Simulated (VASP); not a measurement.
A run of VASP 6.6.1:

The input INCAR:

```
PREC     = Accurate       # precision mode
ENCUT    = 500            # plane-wave cutoff, eV
EDIFF    = 1E-6           # SCF threshold, eV
ISMEAR   = 0              # smearing method
SIGMA    = 0.2            # smearing width, eV
LREAL    = F              # projectors in reciprocal space
LASPH    = T              # aspherical terms in the spheres
NELM     = 200            # most SCF steps
ALGO     = Normal         # electronic algorithm
ISIF     = 2              # what is computed and relaxed
LWAVE    = F              # write WAVECAR
LCHARG   = T              # write CHGCAR
GGA      = PE             # functional
LELF     = T              # ELF
LVHAR    = T            
NBANDS   = 40             # bands
GGA_COMPAT= F            
LMAXMIX  = 6              # l up to which the mixer works
```

File KPOINTS:

```
Automatic mesh
0
Gamma
  4 4 4
```

File POSCAR:

```
TmB3Au
1.0
    3.1358823407      1.8105025152      4.1822544641
   -3.1358823407      1.8105025152      4.1822544641
    0.0000000000     -3.6210050255      4.1822544662
Tm B Au
2 6 2
Direct
    0.2500000000      0.2500000000      0.2500000000
    0.7500000000      0.7500000000      0.7500000000
    0.8494411348      0.6505588652      0.2500000000
    0.2500000000      0.8494411348      0.6505588652
    0.6505588652      0.2500000000      0.8494411348
    0.1505588652      0.3494411348      0.7500000000
    0.7500000000      0.1505588652      0.3494411348
    0.3494411348      0.7500000000      0.1505588652
    0.0000000000      0.0000000000      0.0000000000
    0.5000000000      0.5000000000      0.5000000000
```

Potentials or basis: VASP PAW PBE potentials, release 64 (Tm_3, B, Au), 4f in core.

Command:

```console
$ cat potpaw_PBE.64/Tm_3/POTCAR potpaw_PBE.64/B/POTCAR potpaw_PBE.64/Au/POTCAR > POTCAR
$ mpirun -np 1 vasp_std > vasp.out
```

Hardware: 1 thread of Intel(R) Xeon(R) 6975P-C (Granite Rapids), with other jobs on the host.

**Question.** How long does it take, and how much memory?

**Answer.** Wall time 40 s on 1 thread of Intel(R) Xeon(R) 6975P-C (Granite Rapids), on a shared host, peak memory 0.27 GiB. Counts: scf iterations 14, k points 13.
